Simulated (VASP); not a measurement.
**Rh: single point with PBE**

Crystal: Rh.

```
CELL_PARAMETERS angstrom
0.00000 1.91507 1.91507
1.91507 0.00000 1.91507
1.91507 1.91507 0.00000
ATOMIC_POSITIONS crystal
Rh 0.00000 0.00000 0.00000
```

| Property | Result |
| --- | --- |
| Program | VASP 6.6.1 |
| Task | single point |
| Functional | PBE |
| Potentials or basis | VASP PAW PBE potentials, release 64 (Rh_pv) |
| Cutoff | 500 eV |
| k mesh | 20 × 20 × 20 |
| Occupations | fermi-dirac, width 0.05 eV |
| Spin | no spin polarisation |
| Dipole correction | no |
| Further INCAR settings | ALGO = Normal; EDIFF = 1e-06; NBANDS = 14 |

The pressure is 0.1 GPa. The band gap on the k mesh is zero (an odd number of electrons rules out a gap without spin polarisation).

Levels at points of the mesh, in eV from the Fermi level:
| k point | band 3 | band 4 | band 5 | band 6 | band 7 | band 8 | band 9 | band 10 | band 11 | band 12 |
| --- | --- | --- | --- | --- | --- | --- | --- | --- | --- | --- |
| (0.00, 0.00, 0.00) | -46.34 | -7.80 | -2.98 | -2.98 | -2.98 | -0.96 | -0.96 | 16.01 | 20.60 | 21.35 |
| (0.50, 0.00, 0.00) | -46.44 | -5.94 | -3.05 | -3.05 | 0.55 | 0.55 | 0.76 | 8.42 | 15.51 | 20.60 |
| (0.50, 0.50, 0.00) | -46.59 | -6.11 | -5.75 | 0.52 | 0.95 | 0.95 | 3.24 | 12.00 | 13.20 | 13.20 |

Run time: 35 s on 1 thread of Intel(R) Xeon(R) Processor (Emerald Rapids) (shared host), peak memory 0.16 GiB.
